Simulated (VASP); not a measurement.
# Ni (Pm-3m) in VASP: further runs

Ni is run at these levels: r2SCAN; tasks: single point.

Program: VASP 6.6.1. These are calculated values, not measurements. Logs are shortened: lines on timing, memory, paths and dates and some standing lists are left out, and cuts for length are marked.

## (1) The cell of the first run

It takes space group Pm-3m (No. 221, cubic). The conventional cell has a = 2.209 Å, b = 2.209 Å, c = 2.209 Å, α = 90.00°, β = 90.00°, γ = 90.00°. Ni (site symmetry m-3m) has 6 Ni at 2.21 Å within 2.9 Å.

This isn't the form of Ni at room conditions, which is fcc.

## (2) Single point, r2SCAN, collinear spin, ferromagnetic start (10.78 Å³/atom)

Contents of POSCAR:

```
Ni
1.0
    2.2090961078      0.0000000000      0.0000000000
    0.0000000000      2.2090961078      0.0000000000
    0.0000000000      0.0000000000      2.2090961078
Ni
1
Direct
    0.0000000000      0.0000000000      0.0000000000
```

Contents of INCAR.step1:

```
PREC     = Accurate       # precision mode
ENCUT    = 520            # plane-wave cutoff, eV
ISMEAR   = -1             # smearing method
SIGMA    = 0.05           # smearing width, eV
LREAL    = F              # projectors in reciprocal space
LASPH    = T              # aspherical terms in the spheres
NELM     = 150            # most SCF steps
ISPIN    = 2              # spin polarisation
MAGMOM   = 0.884          # initial moments
LMAXMIX  = 4              # l up to which the mixer works
NBANDS   = 15             # bands
GGA      = PE             # functional
ALGO     = Normal         # electronic algorithm
EDIFF    = 1E-4           # SCF threshold, eV
LWAVE    = T              # write WAVECAR
LCHARG   = F              # write CHGCAR
```

Contents of INCAR.step2:

```
PREC     = Accurate       # precision mode
ENCUT    = 520            # plane-wave cutoff, eV
EDIFF    = 1E-6           # SCF threshold, eV
ISMEAR   = -1             # smearing method
SIGMA    = 0.05           # smearing width, eV
LREAL    = F              # projectors in reciprocal space
LASPH    = T              # aspherical terms in the spheres
NELM     = 150            # most SCF steps
ALGO     = Normal         # electronic algorithm
ISIF     = 2              # what is computed and relaxed
LWAVE    = F              # write WAVECAR
LCHARG   = T              # write CHGCAR
ISPIN    = 2              # spin polarisation
MAGMOM   = 0.884          # initial moments
LORBIT   = 11             # projections on sites
LMAXMIX  = 4              # l up to which the mixer works
METAGGA  = R2SCAN         # meta-GGA
LMIXTAU  = T            
LELF     = T              # ELF
LVHAR    = T            
NBANDS   = 15             # bands
ISTART   = 1
```

Contents of KPOINTS:

```
Automatic mesh
0
Gamma
  15 15 15
```

Potentials or basis: VASP PAW PBE potentials, release 64 (Ni).

Launch:

```console
$ cat potpaw_PBE.64/Ni/POTCAR > POTCAR
$ cp INCAR.step1 INCAR
$ mpirun -np 1 vasp_std > vasp.out
$ cp INCAR.step2 INCAR
$ mpirun -np 1 vasp_std > vasp.out
```

OUTCAR:

```text
PREC = Accurate
   ENCUT = 520
   EDIFF = 1E-6
   ISMEAR = -1
   LREAL = F
   LASPH = T
   NELM = 150
   ISIF = 2
   ISPIN = 2
   LORBIT = 11
   METAGGA = R2SCAN
   ISTART = 1

 ion  position               nearest neighbor table
   1  0.000  0.000  0.000-

  LATTYP: Found a simple cubic cell.
 ALAT       =     2.2090961078

  Lattice vectors:

 A1 = (   2.2090961078,   0.0000000000,   0.0000000000)
 A2 = (   0.0000000000,   2.2090961078,   0.0000000000)
 A3 = (   0.0000000000,   0.0000000000,   2.2090961078)

Analysis of symmetry for initial positions (statically):
=====================================================================
 Subroutine PRICEL returns:
 Original cell was already a primitive cell.

 Routine SETGRP: Setting up the symmetry group for a
 simple cubic supercell.

 Subroutine GETGRP returns: Found 48 space group operations
 (whereof 48 operations were pure point group operations)
 out of a pool of 48 trial point group operations.

The static configuration has the point symmetry O_h .

Analysis of symmetry for dynamics (positions and initial velocities):
=====================================================================
 Subroutine PRICEL returns:
 Original cell was already a primitive cell.

 Routine SETGRP: Setting up the symmetry group for a
 simple cubic supercell.

 Subroutine GETGRP returns: Found 48 space group operations
 (whereof 48 operations were pure point group operations)
 out of a pool of 48 trial point group operations.

The dynamic configuration has the point symmetry O_h .

Analysis of structural, dynamic, and magnetic symmetry:
=====================================================================
 Subroutine PRICEL returns:
 Original cell was already a primitive cell.

 Routine SETGRP: Setting up the symmetry group for a
 simple cubic supercell.

 Subroutine GETGRP returns: Found 48 space group operations
 (whereof 48 operations were pure point group operations)
 out of a pool of 48 trial point group operations.

The overall configuration has the point symmetry O_h .

 Subroutine INISYM returns: Found 48 space group operations
 (whereof 48 operations are pure point group operations),
 and found     1 'primitive' translations

----------------------------------------------------------------------------------------

                                     Primitive cell

  volume of cell :      10.7806

  direct lattice vectors                    reciprocal lattice vectors
     2.209096108  0.000000000  0.000000000     0.452673832  0.000000000  0.000000000
     0.000000000  2.209096108  0.000000000     0.000000000  0.452673832  0.000000000
     0.000000000  0.000000000  2.209096108     0.000000000  0.000000000  0.452673832

[... 122 lines left out ...]
  ext. energy  EPLUGINS =         0.00000000
  ---------------------------------------------------
  free energy    TOTEN  =       -11.07588752 eV

  energy without entropy =      -11.06233872  energy(sigma->0) =      -11.06911312

 E-fermi :   9.4373     XC(G=0): -14.2246

 val. band max:        9.4343318938   @ k =   0.4000   0.2000   0.0000
 cond. band min:       9.4387504675   @ k =   0.4667   0.4000   0.4000
 fundamental gap:      0.0044185737
 Fermi energy:         9.4373340177

 spin component 1

 k-point     1 :       0.0000    0.0000    0.0000
  band No.  band energies     occupation
      1       0.1331      1.00000
      2       4.9256      1.00000
      3       4.9256      1.00000
      4       8.9327      0.99996
      5       8.9327      0.99996
      6       8.9327      0.99996
      7      31.7635      0.00000
      8      31.7635      0.00000
      9      31.7635      0.00000
     10      35.7833      0.00000
     11      35.7833      0.00000
     12      41.2539      0.00000
     13      53.3591      0.00000
     14      55.9654      0.00000
[... 403 lines left out ...]
      4       7.9973      1.00000
      5       8.4448      1.00000
      6       8.5856      1.00000
      7      18.7480      0.00000
      8      27.2277      0.00000
      9      36.9569      0.00000
     10      38.0953      0.00000
     11      38.7329      0.00000
     12      47.6471      0.00000
     13      48.9025      0.00000
     14      50.6520      0.00000
     15      53.0340      0.00000

 [... further k-points ...]

 spin component 2

 k-point     1 :       0.0000    0.0000    0.0000
  band No.  band energies     occupation
      1       0.0965      1.00000
      2       5.3673      1.00000
      3       5.3673      1.00000
      4       9.7717      0.00124
      5       9.7717      0.00124
      6       9.7717      0.00124
      7      31.9214      0.00000
      8      31.9214      0.00000
      9      31.9214      0.00000
     10      35.8912      0.00000
     11      35.8912      0.00000
     12      41.3038      0.00000
     13      55.0120      0.00000
     14      56.2484      0.00000
[... 403 lines left out ...]
      4       8.7908      1.00000
      5       8.9913      0.99987
      6       9.4079      0.64289
      7      18.9336      0.00000
      8      27.3771      0.00000
      9      37.1134      0.00000
     10      38.3006      0.00000
     11      38.8016      0.00000
     12      47.8234      0.00000
     13      49.1307      0.00000
     14      50.8848      0.00000
     15      54.5630      0.00000

 [... further k-points ...]

------------------------ aborting loop because EDIFF is reached ----------------------------------------

  FORCE on cell =-STRESS in cart. coord.  units (eV):
  Direction    XX          YY          ZZ          XY          YZ          ZX
  --------------------------------------------------------------------------------------
  -------------------------------------------------------------------------------------
  Total        1.6646840      1.6646840      1.6646840      0.0000000      0.0000000     -0.0000000
  in kB      247.3993559    247.3993559    247.3993559      0.0000000      0.0000000     -0.0000000
  external PRESSURE =     247.3993559 kB  Pullay stress =       0.0000000 kB

 VOLUME and BASIS-vectors are now :
 -----------------------------------------------------------------------------
  energy-cutoff  :      520.00
  volume of cell :       10.78
      direct lattice vectors                 reciprocal lattice vectors
     2.209096108  0.000000000  0.000000000     0.452673832  0.000000000  0.000000000
     0.000000000  2.209096108  0.000000000     0.000000000  0.452673832  0.000000000
     0.000000000  0.000000000  2.209096108     0.000000000  0.000000000  0.452673832

 POSITION                                       TOTAL-FORCE (eV/Angst)
 -----------------------------------------------------------------------------------
      0.00000      0.00000      0.00000         0.000000      0.000000      0.000000
 -----------------------------------------------------------------------------------
    total drift:                                0.000000      0.000000      0.000000

  FREE ENERGIE OF THE ION-ELECTRON SYSTEM (eV)
  ---------------------------------------------------
  free  energy   TOTEN  =       -11.0758875185 eV

  energy  without entropy=      -11.0623387165  energy(sigma->0) =      -11.06911312

 total charge

# of ion       s       p       d       tot
------------------------------------------
    1        0.587   0.512   8.462   9.561

 magnetization (x)

# of ion       s       p       d       tot
------------------------------------------
    1        0.000  -0.005   0.481   0.476
```

Run time: 74 s. Hardware: 1 thread of AMD EPYC 9R45 (Zen 5), shared host; peak memory 0.11 GiB.

What came out:

```yaml
Free_energy: -11.0759 eV
Pressure: 24.7 GPa
Net_moment: 0.47 μB per cell
Site_moments: Ni +0.48 μB
Valence_electrons_inside_the_program's_atomic_spheres: Ni 9.56
```

Caveat: the cell stands under pressure; the PAW data sets were made with another functional, which shifts forces and pressure a little.

## (3) Single point, r2SCAN, collinear spin, ferromagnetic start (11.27 Å³/atom)

This run uses another cell than the first one, of 11.27 Å³/atom.

Contents of POSCAR:

```
Ni
1.0
    2.2420725533      0.0000000000      0.0000000000
    0.0000000000      2.2420725533      0.0000000000
    0.0000000000      0.0000000000      2.2420725533
Ni
1
Direct
    0.0000000000      0.0000000000      0.0000000000
```

Contents of INCAR.step1:

```
PREC = Accurate
ENCUT = 520
ISMEAR = -1
SIGMA = 0.05
LREAL = False
LASPH = True
NELM = 150
ISPIN = 2
MAGMOM = 0.884
LMAXMIX = 4
NBANDS = 15
GGA = PE
ALGO = Normal
EDIFF = 1E-4
LWAVE = True
LCHARG = False
```

Contents of INCAR.step2:

```
PREC = Accurate
ENCUT = 520
EDIFF = 1E-6
ISMEAR = -1
SIGMA = 0.05
LREAL = False
LASPH = True
NELM = 150
ALGO = Normal
ISIF = 2
LWAVE = False
LCHARG = False
ISPIN = 2
MAGMOM = 0.884
LORBIT = 11
LMAXMIX = 4
METAGGA = R2SCAN
LMIXTAU = True
NBANDS = 15
ISTART = 1
```

Contents of KPOINTS:

```
regular mesh
0
Gamma
  15 15 15
```

Potentials or basis: VASP PAW PBE potentials, release 64 (Ni).

Launch:

```console
$ cat potpaw_PBE.64/Ni/POTCAR > POTCAR
$ cp INCAR.step1 INCAR
$ mpirun -np 1 vasp_std > vasp.out
$ cp INCAR.step2 INCAR
$ mpirun -np 1 vasp_std > vasp.out
```

Run time: 2.4 min. Hardware: 1 thread of AMD EPYC 9R45 (Zen 5), shared host; peak memory 0.12 GiB.

Results (log left out):

```
Free energy                                           : -11.1362 eV
Pressure                                              : 14.9 GPa
Net moment                                            : 0.67 μB per cell
Site moments                                          : Ni +0.67 μB
Valence electrons inside the program's atomic spheres : Ni 9.47
```

Levels at points of the mesh, in eV from the Fermi level:
Spin up:
| k point | band 3 | band 4 | band 5 | band 6 | band 7 | band 8 |
| --- | --- | --- | --- | --- | --- | --- |
| (0.00, 0.00, 0.00) | -4.49 | -0.71 | -0.71 | -0.71 | 21.66 | 21.66 |
Spin down:
```
           k point  band 1  band 2  band 3  band 4  band 5  band 6  band 7  band 8  band 9  band 10
(0.00, 0.00, 0.00)   -9.09   -3.75   -3.75    0.38    0.38    0.38   21.86   21.86   21.86    25.71
```

Caveat: the cell stands under pressure; the PAW data sets were made with another functional, which shifts forces and pressure a little.

(Part 1 of 2 ends here.)
